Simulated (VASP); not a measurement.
Input of a VASP 6.6.1 run:

The input INCAR:

```
  ALGO = Normal
  DIPOL = 0.5 0.5 0.500
  EDIFF = 1E-6
  ENCUT = 520
  GGA = PE
  GGA_COMPAT = False
  IDIPOL = 3
  ISIF = 2
  ISMEAR = 0
  LASPH = True
  LCHARG = True
  LDIPOL = True
  LELF = True
  LREAL = False
  LVACPOTAV = True
  LVHAR = True
  LWAVE = False
  NBANDS = 16
  NELM = 120
  NELMDL = -8
  PREC = Accurate
  SIGMA = 0.02
```

File KPOINTS:

```
k-points
0
Gamma
  9 9 1
```

POSCAR

```
ZnO
1.0
    3.1140000000      0.0000000000      0.0000000000
   -1.5570000000      2.6968031074      0.0000000000
    0.0000000000      0.0000000000     28.0000000000
Zn O
1 1
Direct
    0.3333333333      0.6666666667      0.5000000000
    0.6666666667      0.3333333333      0.5000000000
```

Potentials or basis: VASP PAW PBE potentials, release 64 (Zn, O).

Command:

```bash
$ cat potpaw_PBE.64/Zn/POTCAR potpaw_PBE.64/O/POTCAR > POTCAR
$ mpirun -np 1 vasp_std > vasp.out
```

Question: Predict the band gap on the k mesh.

Answer: 1.61 eV.

Timing: the PBE single point behind this (2 atoms in its input) took 76 s of wall time on one MPI rank of Intel Xeon (Emerald Rapids). The host was shared with other jobs.
